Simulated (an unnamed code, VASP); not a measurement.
**Ca2Sn2N in VASP and in the unnamed code**

```
CELL_PARAMETERS angstrom
3.38687 0.00000 0.00000
0.00000 6.70336 0.00000
0.00000 0.00000 5.16119
ATOMIC_POSITIONS crystal
Ca 0.00000 0.76134 0.95990
Ca 0.00000 0.23866 0.95990
Sn 0.50000 0.00000 0.47303
Sn 0.50000 0.50000 0.45115
N 0.50000 0.00000 0.88705
```

Alike in both runs: functional PBE; k mesh 10 × 6 × 6; occupations gaussian, width 0.1 eV; no spin polarisation.

The unnamed code relaxed the structure, and its values are those at the end. VASP's run is a single point on that final structure, the one shown.

```csv
,VASP,unnamed code
version,VASP 6.6.1,unnamed code
potentials or method,"VASP PAW PBE potentials, release 64 (Ca_sv, Sn_d, N)","scalar-relativistic, plane waves, PAW"
plane-wave cutoff (eV),520,420
valence electrons in the cell,53,53
```

|  | VASP | unnamed code | unnamed code less VASP |
| --- | --- | --- | --- |
| gap on the k mesh at the Fermi level (eV) | none | none | - |
| pressure (GPa) | 0.1 | 0.0 | -0.14 |
| rms of the force components (eV/Å) | 0.014 | 0.002 | -0.0127 |

A gap of «none» marks a metal or a gap that the smearing closes.

Run times:

- unnamed code: 52 s of wall time on 1 thread of an AMD EPYC 9R45 (Zen 5), started by `dft run input.yaml --threads 1 --pin off --max-ram 2560MiB --backend cpu --events-out ev --progress --plain --runs-dir out`.

Each time is that of a single run on a host shared with other jobs, which can slow it. The unnamed code's time covers its whole relaxation, of 5 steps. The unnamed code was a development build.
